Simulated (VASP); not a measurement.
# Mg3Sc (P1) in VASP: single point with LDA

Aim: the single point of Mg3Sc with LDA.

Everything below comes from runs of VASP 6.6.1. Logs are shortened: lines on timing, memory, paths and dates and some standing lists are left out, and cuts for length are marked.

### Step 1. The cell of the first run

The typed cell holds 4 atoms: a = 4.513 Å, b = 4.513 Å, c = 4.513 Å, α = 90.00°, β = 90.00°, γ = 90.00°.

### Step 2. Single point, LDA

Contents of INCAR:

```
SYSTEM = Mg3Sc
ALGO = Normal ; EDIFF = 1E-6
ENCUT = 600 ; GGA = CA
GGA_COMPAT = .False. ; ISIF = 2
ISMEAR = 1 ; LASPH = .True.
LCHARG = .False. ; LREAL = .False.
LWAVE = .False. ; NBANDS = 16
NELM = 120 ; PREC = Accurate
SIGMA = 0.15
```

Contents of KPOINTS:

```
k-points
0
Gamma
  4 4 4
  0 0 0
```

Contents of POSCAR:

```
Mg3Sc
1.0
    4.5131440000      0.0000000000      0.0000000000
    0.0000000000      4.5131440000      0.0000000000
    0.0000000000      0.0000000000      4.5131440000
Mg Sc
3 1
Direct
    0.5194575634      0.4928237597     -0.0205460973
    0.4965759114      0.0014569498      0.4929254863
    0.0006478811      0.5041561915      0.4771662730
    0.0198103487      0.0031452190     -0.0112417935
```

Potentials or basis: VASP PAW LDA potentials, release 64 (Mg, Sc_sv).

Started as:

```sh
$ cat potpaw_LDA.64/Mg/POTCAR potpaw_LDA.64/Sc_sv/POTCAR > POTCAR
$ mpirun -np 1 vasp_std > vasp.out
```

OUTCAR:

```text
SYSTEM = Mg3Sc
   EDIFF = 1E-6
   ENCUT = 600
   GGA = CA
   ISIF = 2
   ISMEAR = 1
   LASPH = .True.
   LREAL = .False.
   NELM = 120
   PREC = Accurate

 ion  position               nearest neighbor table
   1  0.519  0.493  0.979-   2 3.12   3 3.12   3 3.14   4 3.16   4 3.16   2 3.18   2 3.21   4 3.22
                             4 3.23   3 3.25   3 3.26   2 3.26
   2  0.497  0.001  0.493-   4 3.10   1 3.12   4 3.13   3 3.17   1 3.18   3 3.19   3 3.20   1 3.21
                             3 3.21   4 3.25   1 3.26   4 3.28
   3  0.001  0.504  0.477-   1 3.12   1 3.14   4 3.15   4 3.16   2 3.17   2 3.19   2 3.20   2 3.21
                             4 3.23   4 3.23   1 3.25   1 3.26
   4  0.020  0.003  0.989-   2 3.10   2 3.13   3 3.15   1 3.16   3 3.16   1 3.16   1 3.22   1 3.23
                             3 3.23   3 3.23   2 3.25   2 3.28

  LATTYP: Found a simple cubic cell.
 ALAT       =     4.5131440000

  Lattice vectors:

 A1 = (   4.5131440000,   0.0000000000,   0.0000000000)
 A2 = (   0.0000000000,   4.5131440000,   0.0000000000)
 A3 = (   0.0000000000,   0.0000000000,   4.5131440000)

Analysis of symmetry for initial positions (statically):
=====================================================================
 Subroutine PRICEL returns:
 Original cell was already a primitive cell.

 Routine SETGRP: Setting up the symmetry group for a
 simple cubic supercell.

 Subroutine GETGRP returns: Found  1 space group operations
 (whereof  1 operations were pure point group operations)
 out of a pool of 48 trial point group operations.

The static configuration has the point symmetry C_1 .

Analysis of symmetry for dynamics (positions and initial velocities):
=====================================================================
 Subroutine PRICEL returns:
 Original cell was already a primitive cell.

 Routine SETGRP: Setting up the symmetry group for a
 simple cubic supercell.

 Subroutine GETGRP returns: Found  1 space group operations
 (whereof  1 operations were pure point group operations)
 out of a pool of 48 trial point group operations.

The dynamic configuration has the point symmetry C_1 .

 Subroutine INISYM returns: Found  1 space group operations
 (whereof  1 operations are pure point group operations),
 and found     1 'primitive' translations

----------------------------------------------------------------------------------------

                                     Primitive cell

  volume of cell :      91.9258

  direct lattice vectors                    reciprocal lattice vectors
     4.513144000  0.000000000  0.000000000     0.221575026  0.000000000  0.000000000
     0.000000000  4.513144000  0.000000000     0.000000000  0.221575026  0.000000000
     0.000000000  0.000000000  4.513144000     0.000000000  0.000000000  0.221575026

  length of vectors
     4.513144000  4.513144000  4.513144000     0.221575026  0.221575026  0.221575026

  position of ions in fractional coordinates (direct lattice)
     0.519457563  0.492823760  0.979453903
     0.496575911  0.001456950  0.492925486
     0.000647881  0.504156192  0.477166273
     0.019810349  0.003145219  0.988758207

  ion indices of the primitive-cell ions
   primitive index   ion index
                 1           1
                 2           2
                 3           3
                 4           4

----------------------------------------------------------------------------------------

 KPOINTS: k-points

Automatic generation of k-mesh.
 Grid dimensions read from file:
 generate k-points for:    4    4    4

 Generating k-lattice:

  Cartesian coordinates                     Fractional coordinates (reciprocal lattice)
     0.055393757  0.000000000  0.000000000     0.250000000  0.000000000  0.000000000
     0.000000000  0.055393757  0.000000000     0.000000000  0.250000000  0.000000000
     0.000000000  0.000000000  0.055393757     0.000000000  0.000000000  0.250000000

  Length of vectors
     0.055393757  0.055393757  0.055393757

  Shift w.r.t. Gamma in fractional coordinates (k-lattice)
     0.000000000  0.000000000  0.000000000

 Subroutine IBZKPT returns following result:
 ===========================================

 Found     36 irreducible k-points:

 Following reciprocal coordinates:
            Coordinates               Weight
  0.000000  0.000000  0.000000      1.000000
  0.250000  0.000000  0.000000      2.000000
  0.000000  0.250000  0.000000      2.000000
  0.000000  0.000000  0.250000      2.000000
  0.500000  0.000000  0.000000      1.000000
  0.000000  0.500000  0.000000      1.000000
[... 16 lines left out ...]
  0.250000  0.250000  0.250000      2.000000
 -0.250000  0.250000  0.250000      2.000000
 [... further k-points ...]
   k-points           NKPTS =     36   k-points in BZ     NKDIM =     36   number of bands    NBANDS=     16
   number of dos      NEDOS =    301   number of ions     NIONS =      4
   total plane-waves  NPLWV =  46656
   dimension x,y,z NGX =    36 NGY =   36 NGZ =   36
   dimension x,y,z NGXF=    72 NGYF=   72 NGZF=   72
   ions per type =               3   1
   NGX,Y,Z   is equivalent  to a cutoff of  13.26, 13.26, 13.26 a.u.
   NGXF,Y,Z  is equivalent  to a cutoff of  26.52, 26.52, 26.52 a.u.
 SYSTEM =  Mg3Sc
   PREC   = accura    normal or accurate (medium, high low for compatibility)
   ISTART =      0    job   : 0-new  1-cont  2-samecut
   ICHARG =      2    charge: 1-file 2-atom 10-const
   ISPIN  =      1    spin polarized calculation?
   LNONCOLLINEAR =      F non collinear calculations
   LSORBIT =      F    spin-orbit coupling
   LASPH  =      T    aspherical Exc in radial PAW
   ENCUT  =  600.0 eV  44.10 Ry    6.64 a.u.   9.01  9.01  9.01*2*pi/ulx,y,z
   NELM   =    120;   NELMIN=  2; NELMDL= -5     # of ELM steps
   EDIFF  = 0.1E-05   stopping-criterion for ELM
   LREAL  =      F    real-space projection
   EDIFFG = 0.1E-04   stopping-criterion for IOM
   NSW    =      0    number of steps for IOM
   IBRION =     -1    ionic relax: 0-MD 1-quasi-New 2-CG
   NFREE  =      0    steps in history (QN), initial steepest desc. (CG)
   ISIF   =      2    stress and relaxation
   ISYM   =      2    0-nonsym 1-usesym 2-fastsym
   POTIM  = 0.5000    time-step for ionic-motion
   TEBEG  =    0.0;   TEEND  =   0.0 temperature during run
   PSTRESS=    0.0 pullay stress
   NELECT =      17.0000    total number of electrons
   NUPDOWN=      -1.0000    fix difference up-down
   EMIN   =  10.00;   EMAX   =-10.00  energy-range for DOS
   EFERMI =   0.00;   METHOD = LEGACY
   ISMEAR =     1;   SIGMA  =   0.15  broadening in eV -4-tet -1-fermi 0-gaus
   EFERMI_NEDOS =   21; number of points for ismear=-14 and -15
   IALGO  =     38    algorithm
   IMIX   =      4    mixing-type and parameters
     AMIX     =   0.40;   BMIX     =  1.00
     AMIX_MAG =   1.60;   BMIX_MAG =  1.00
  volume/ion in A,a.u.               =      22.98       155.09
  Fermi-wavevector in a.u.,A,eV,Ry     =   0.932707  1.762561 11.836287  0.869943
  Thomas-Fermi vector in A             =   2.059333
   LORBIT       =      0    0 simple, 1 ext, 2 COOP (PROOUT), +10 PAW based schemes
   GGA     = CA    functional components
   LHFCALC =     F    Hartree Fock is set to
   AEXX    =    0.0000 exact exchange contribution
   IVDW    =     0    specifies the selected vdW correction
   LEPSILON=     F    determine dielectric tensor
   LRPA    =     F    only Hartree local field effects (RPA)
 non-spin polarized calculation
 Methfessel and Paxton  Order N= 1 SIGMA  =   0.15
  energy-cutoff  :      600.00
  volume of cell :       91.93
 maximum number of plane-waves:      3112
   NGX = 19   NGY = 19   NGZ = 19

 number of electron      17.0000000 magnetization

 Free energy of the ion-electron system (eV)
  ---------------------------------------------------
  ext. energy  EPLUGINS =         0.00000000
  ---------------------------------------------------
  free energy    TOTEN  =       -12.30307481 eV

  energy without entropy =      -12.31922195  energy(sigma->0) =      -12.30845719

 E-fermi :   2.7394     XC(G=0):  -9.1261

 val. band max:        2.7150573232   @ k =   0.0000   0.5000   0.0000
 cond. band min:       2.8471558173   @ k =   0.2500   0.2500   0.2500
 fundamental gap:      0.1320984942
 Fermi energy:         2.7394364403

 k-point     1 :       0.0000    0.0000    0.0000
  band No.  band energies     occupation
      1     -46.4647      2.00000
      2     -25.4398      2.00000
      3     -25.4397      2.00000
      4     -25.4393      2.00000
      5      -3.7404      2.00000
      6       1.9797      2.00000
[... 8 lines left out ...]
     15       7.4691      0.00000
     16       7.4758      0.00000

 k-point     2 :       0.2500    0.0000    0.0000
  band No.  band energies     occupation
      1     -46.4645      2.00000
      2     -25.4434      2.00000
      3     -25.4395      2.00000
      4     -25.4391      2.00000
      5      -3.2632      2.00000
      6       0.2560      2.00000
[... 8 lines left out ...]
     15       6.8769      0.00000
     16       8.1050      0.00000

 k-point     3 :       0.0000    0.2500    0.0000
  band No.  band energies     occupation
      1     -46.4645      2.00000
      2     -25.4430      2.00000
      3     -25.4395      2.00000
      4     -25.4395      2.00000
      5      -3.2632      2.00000
      6       0.2566      2.00000
[... 8 lines left out ...]
     15       6.8712      0.00000
     16       8.1082      0.00000
[... 362 lines left out ...]
 k-point    23 :       0.2500    0.2500    0.2500
  band No.  band energies     occupation
      1     -46.4643      2.00000
      2     -25.4429      2.00000
      3     -25.4427      2.00000
      4     -25.4423      2.00000
      5      -2.3438      2.00000
      6       0.8658      2.00000
[... 8 lines left out ...]
     15       6.8410      0.00000
     16       6.8793      0.00000

 k-point    24 :      -0.2500    0.2500    0.2500
  band No.  band energies     occupation
      1     -46.4643      2.00000
      2     -25.4429      2.00000
      3     -25.4427      2.00000
      4     -25.4422      2.00000
      5      -2.3438      2.00000
      6       0.9128      2.00000
[... 8 lines left out ...]
     15       6.8594      0.00000
     16       6.8652      0.00000

 [... further k-points ...]

------------------------ aborting loop because EDIFF is reached ----------------------------------------

  FORCE on cell =-STRESS in cart. coord.  units (eV):
  Direction    XX          YY          ZZ          XY          YZ          ZX
  --------------------------------------------------------------------------------------
  -------------------------------------------------------------------------------------
  Total       -1.6607631     -1.6885969     -1.6043818      0.0088357      0.0112562     -0.0174358
  in kB      -28.9454770    -29.4305915    -27.9628047      0.1539981      0.1961847     -0.3038895
  external PRESSURE =     -28.7796244 kB  Pullay stress =       0.0000000 kB

 VOLUME and BASIS-vectors are now :
 -----------------------------------------------------------------------------
  energy-cutoff  :      600.00
  volume of cell :       91.93
      direct lattice vectors                 reciprocal lattice vectors
     4.513144000  0.000000000  0.000000000     0.221575026  0.000000000  0.000000000
     0.000000000  4.513144000  0.000000000     0.000000000  0.221575026  0.000000000
     0.000000000  0.000000000  4.513144000     0.000000000  0.000000000  0.221575026

 POSITION                                       TOTAL-FORCE (eV/Angst)
 -----------------------------------------------------------------------------------
      2.34439      2.22418      4.42042        -0.107974      0.127765      0.086081
      2.24112      0.00658      2.22464         0.217622     -0.019787     -0.110282
      0.00292      2.27533      2.15352         0.141052     -0.032782      0.114363
      0.08941      0.01419      4.46241        -0.250700     -0.075195     -0.090162
 -----------------------------------------------------------------------------------
    total drift:                               -0.000188     -0.000206     -0.000219

  FREE ENERGIE OF THE ION-ELECTRON SYSTEM (eV)
  ---------------------------------------------------
  free  energy   TOTEN  =       -12.3030748075 eV

  energy  without entropy=      -12.3192219465  energy(sigma->0) =      -12.30845719
```

It took 47 s on 1 thread of Intel Xeon 8481C, shared host; peak memory 0.21 GiB.

What came out:

```yaml
Free_energy: -12.3031 eV
Pressure: -2.9 GPa
Largest_force: 0.277 eV/Å
Band_gap_on_the_k_mesh: zero (an odd number of electrons rules out a gap without spin polarisation)
```

Forces in eV/Å, atoms in the order of the input:
```
Mg  -0.108  0.128  0.086
Mg   0.218 -0.020 -0.110
Mg   0.141 -0.033  0.114
Sc  -0.251 -0.075 -0.090
```

The gap in the log of VASP goes by the Fermi energy; the results here count the filled bands.